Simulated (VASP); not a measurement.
Wanted: the native input for a VASP 6.6.1 run.

```yaml
Task: single point
Functional: PBE
Potentials_or_basis: VASP PAW PBE potentials, release 64 (Si, Mo_sv)
Cutoff: 500 eV
k_mesh: 5 × 5 × 5
Occupations: gaussian, width 0.2 eV
Spin: no spin polarisation
Dipole_correction: no
Further_INCAR_settings: ALGO = Normal; EDIFF = 1e-06; NBANDS = 31
```

The structure of SiMo3 lies in POSCAR:

```
SiMo3
1.0
    4.2973407088      0.0000000000      0.0000000000
    0.0000000000      4.2973407088      0.0000000000
    0.0000000000      0.0000000000      3.2291711683
Si Mo
1 3
Direct
    0.5000000000      0.5000000000      0.5000000000
    0.0000000000      0.5000000000      0.0000000000
    0.5000000000      0.0000000000      0.0000000000
    0.0000000000      0.0000000000      0.5000000000
```

The cell was built from a structure type or drawn by symmetry, and may not be a known phase.

These files were run (other wordings do the same):

INCAR

```
SYSTEM = SiMo3
ALGO = Normal
EDIFF = 1E-6
ENCUT = 500
GGA = PE
GGA_COMPAT = .False.
ISIF = 2
ISMEAR = 0
LASPH = .True.
LCHARG = .False.
LREAL = .False.
LWAVE = .False.
NBANDS = 31
NELM = 120
PREC = Accurate
SIGMA = 0.2
```

KPOINTS

```
k-points
0
Gamma
  5 5 5
  0 0 0
```

Potentials or basis: VASP PAW PBE potentials, release 64 (Si, Mo_sv).

Launch:

```sh
$ cat potpaw_PBE.64/Si/POTCAR potpaw_PBE.64/Mo_sv/POTCAR > POTCAR
$ mpirun -np 1 vasp_std > vasp.out
```

It gave:

The pressure is 0.4 GPa and the band gap on the k mesh is zero (bands 23 and 24 overlap by 1.40 eV).

Caveat: the k points lie up to 0.39 Å⁻¹ apart, too coarse for converged energies and pressures of a metal.

Wall time 24 s on 1 thread of Intel(R) Xeon(R) Platinum 8259CL CPU @ 2.50GHz (Skylake/Cascade Lake), on a shared host, peak memory 0.17 GiB.
